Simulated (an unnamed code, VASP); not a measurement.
# AlGaAs2: VASP beside the unnamed code

```
CELL_PARAMETERS angstrom
3.97886 0.00000 0.00000
0.00000 3.97886 0.00000
0.00000 0.00000 5.60550
ATOMIC_POSITIONS crystal
Al 0.00000 0.00000 0.00000
As 0.00000 0.50000 0.24838
As 0.50000 0.00000 0.75162
Ga 0.50000 0.50000 0.50000
```

Alike in both runs: task single point; functional PBE; k mesh 6 × 6 × 4; no spin polarisation.

```csv
,VASP,unnamed code
version,VASP 6.6.1,unnamed code
potentials or method,"VASP PAW PBE potentials, release 64 (Al, As, Ga_d)","plane waves, PAW"
plane-wave cutoff (eV),520,420
occupations,"gaussian, width 0.01 eV",fixed
valence electrons in the cell,26,46
```

|  | VASP | unnamed code | unnamed code less VASP |
| --- | --- | --- | --- |
| gap on the k mesh at the Fermi level (eV) | 1.16 | 1.16 | +0.005 |
| pressure (GPa) | 4.8 | 4.6 | -0.19 |
| rms of the force components (eV/Å) | 0.006 | 0.007 | +0.0009 |

VASP's potentials hold 26 valence electrons a cell and the unnamed code's 46, so a difference there can come from the potentials and not from the codes.

Cost of the runs:

|  | VASP | unnamed code |
| --- | --- | --- |
| wall time | not given | 6.1 s |
| run on | 1 core | 2 threads |
| processor | AMD EPYC 9R45 (Zen 5) | Arm Neoverse N1 |
| launch command | `mpirun -np 1 vasp_std > vasp.out` | `dft run input.yaml --threads 2 --pin off --max-ram 2764MiB --backend cpu --events-out ev --progress --plain --runs-dir out` |

Each time is that of a single run on a shared host, so it is rough. A time includes anything else that the run computed. The unnamed code was a development build.
